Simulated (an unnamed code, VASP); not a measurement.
CaO in VASP and in the unnamed code

```
Ca O
1.0
     0.00000    2.35373    2.35373
     2.35373    0.00000    2.35373
     2.35373    2.35373    0.00000
Ca O
1 1
Direct
  0.00000 0.00000 0.00000
  0.50000 0.50000 0.50000
```

Alike in both runs: functional LDA; k mesh 8 × 8 × 8; occupations gaussian, width 0.02 eV; no spin polarisation.

The unnamed code relaxed the structure, and its values are those at the end. VASP's run is a single point on that final structure, the one shown.

|  | VASP | unnamed code |
| --- | --- | --- |
| version | VASP 6.6.1 | unnamed code |
| potentials or method | VASP PAW LDA potentials, release 64 (Ca_sv, O), cutoff 520 eV | scalar-relativistic, plane waves, PAW |
| valence electrons in the cell | 16 | 16 |

The unnamed code gave:

- gap on the k mesh at the Fermi level (eV): 3.45
- least direct gap on the mesh (eV): 3.81
- pressure (GPa): 0.0

Question: What did VASP give for the same quantities?

Answer: gap on the k mesh at the Fermi level (eV): 3.42; least direct gap on the mesh (eV): 3.78; pressure (GPa): 1.0.

LDA's correlation is that of Perdew and Zunger in VASP and of Perdew and Wang (1992) in the unnamed code.

Run times:

- unnamed code: 1.8 s of wall time on 2 threads of an Intel Xeon 6975P-C (Granite Rapids), started by `dft run input.yaml --threads 2 --pin off --max-ram 6144MiB --backend cpu --events-out ev --progress --plain --runs-dir out`.

Each run was timed once on a shared host, so it is rough. The unnamed code's time covers its whole relaxation, of 4 steps. The unnamed code was a development build. These times show the scale of the cost.
